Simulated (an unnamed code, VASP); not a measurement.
One calculation of Rh, two programs

```xyz
1
Lattice="0.0000 1.8956 1.8956 1.8956 0.0000 1.8956 1.8956 1.8956 0.0000" Properties=species:S:1:pos:R:3 pbc="T T T"
Rh    0.0000    0.0000    0.0000
```

Alike in both runs: task single point; functional PBE; k mesh 18 × 18 × 18; occupations gaussian, width 0.1 eV; no spin polarisation.

|  | VASP | unnamed code |
| --- | --- | --- |
| version | VASP 6.6.1 | unnamed code |
| potentials or method | VASP PAW PBE potentials, release 64 (Rh_pv) | scalar-relativistic, plane waves, PAW |
| plane-wave cutoff (eV) | 500 | 600 |
| valence electrons in the cell | 15 | 17 |

|  | VASP | unnamed code | unnamed code less VASP |
| --- | --- | --- | --- |
| gap on the k mesh at the Fermi level (eV) | none | none | - |
| pressure (GPa) | 8.6 | 8.5 | -0.13 |

A gap of «none» marks a metal or a gap that the smearing closes. VASP's potentials hold 15 valence electrons a cell and the unnamed code's 17, so a difference there can come from the potentials and not from the codes.

Run times:

- unnamed code: 0.8 s of wall time on 4 threads of an Intel Xeon 6975P-C (Granite Rapids), started by `dft run input.yaml --threads 4 --pin off --max-ram 10240MiB --backend cpu --events-out ev --progress --plain --runs-dir out`.

Each run was timed once on a shared host, so it is rough. A run may also have computed things that aren't shown. The unnamed code was a development build.
